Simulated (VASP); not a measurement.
Here is a VASP 6.6.1 calculation.

Contents of INCAR:

```
PREC = Accurate
ENCUT = 600
EDIFF = 1E-6
ISMEAR = 0
SIGMA = 0.1
LREAL = F
LASPH = T
NELM = 80
ALGO = Normal
ISIF = 3
LWAVE = F
LCHARG = F
GGA = PE
IBRION = 2
NSW = 90
EDIFFG = -0.04
```

Contents of KPOINTS:

```
Automatic mesh
0
Gamma
  6 6 6
```

Contents of POSCAR:

```
TaO
1.0
    2.2095262300     -2.3926234300      0.0000000000
    2.2095262300      2.3926234300      0.0000000000
    0.0000000000      0.0000000000      3.2493227100
Ta O
1 1
Direct
    0.5000000000      0.5000000000      0.1359341600
    0.0000000000      0.0000000000      0.3640658400
```

Potentials or basis: VASP PAW PBE potentials, release 64 (Ta_pv, O).

The run is started by

```console
$ cat potpaw_PBE.64/Ta_pv/POTCAR potpaw_PBE.64/O/POTCAR > POTCAR
$ mpirun -np 1 vasp_std > vasp.out
```

Question: What does it give for the space group after relaxing (to 0.05 Å)?

Answer: P4/mmm (No. 123).

Question: Estimate the relaxed cell.

Answer: a = 2.985 Å, b = 2.985 Å, c = 2.880 Å, α = 90.00°, β = 90.00°, γ = 89.99°.

Final structure:
```
Ta O
1.0
     2.11127   -2.11081    0.00000
     2.11127    2.11081    0.00000
     0.00000    0.00000    2.88044
Ta O
1 1
Direct
  0.50000 0.50000 0.24927
  0.00000 0.00000 0.25073
```

Caveat: an odd number of electrons without spin polarisation forces a metal; a magnetic or distorted state may lie lower.

The PBE cell relaxation behind this (2 atoms in its input) took 1.9 min (wall time) on one MPI rank of AMD EPYC 9R45 (Zen 5). The host was shared, so the time is rough.
